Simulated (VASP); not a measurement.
Write the native input for VASP 6.6.1 that does the following.

* Task: single point
* Functional: PBE
* Potentials or basis: VASP PAW PBE potentials, release 64 (K_sv, Ge_d, Pb_d)
* Cutoff: 520 eV
* k mesh: 3 × 3 × 4
* Occupations: gaussian, width 0.1 eV
* Spin: no spin polarisation
* Dipole correction: no
* Further INCAR settings: ALGO = Normal; EDIFF = 1e-06; NBANDS = 76

The structure of KGe3Pb lies in POSCAR:

```
KGe3Pb
1.0
    6.9217202629      0.0000000000      0.0000000000
   -3.4608601315      5.9943855856      0.0000000000
    0.0000000000      0.0000000000      5.9135833863
K Ge Pb
2 6 2
Direct
    0.3333333333      0.6666666667      0.7500000000
    0.6666666667      0.3333333333      0.2500000000
    0.1460000000      0.2919999999      0.2500000000
    0.8540000000      0.1460000000      0.7500000000
    0.8540000000      0.7080000001      0.7500000000
    0.1460000000      0.8540000000      0.2500000000
    0.7080000001      0.8540000000      0.2500000000
    0.2919999999      0.1460000000      0.7500000000
    0.0000000000      0.0000000000      0.5000000000
    0.0000000000      0.0000000000      0.0000000000
```

One way to write it, as run:

INCAR

```
SYSTEM = KGe3Pb
  ALGO = Normal
  EDIFF = 1E-6
  ENCUT = 520
  GGA = PE
  ISIF = 2
  ISMEAR = 0
  LASPH = .TRUE.
  LCHARG = .FALSE.
  LREAL = .FALSE.
  LWAVE = .FALSE.
  NBANDS = 76
  NELM = 60
  PREC = Accurate
  SIGMA = 0.1
```

KPOINTS

```
k-points
0
G
  3 3 4
  0 0 0
```

Potentials or basis: VASP PAW PBE potentials, release 64 (K_sv, Ge_d, Pb_d).

Command:

```sh
$ cat potpaw_PBE.64/K_sv/POTCAR potpaw_PBE.64/Ge_d/POTCAR potpaw_PBE.64/Pb_d/POTCAR > POTCAR
$ mpirun -np 1 vasp_std > vasp.out
```

It gave:

```yaml
Pressure: 43.7 GPa
Largest_force: 9.771 eV/Å
Band_gap_on_the_k_mesh: zero (bands 65 and 66 overlap by 1.16 eV)
```

Caveat: the stress differs along the axes, from 36 to 59 GPa; spin-orbit coupling is left out, which moves the levels of the heavy elements; forces of over 1 eV/Å act on the atoms, so gaps and moduli don't describe the material at rest.

It took 4.3 min on 1 thread of Intel(R) Xeon(R) Platinum 8259CL CPU @ 2.50GHz (Skylake/Cascade Lake), with other jobs on the host, peak memory 0.44 GiB.
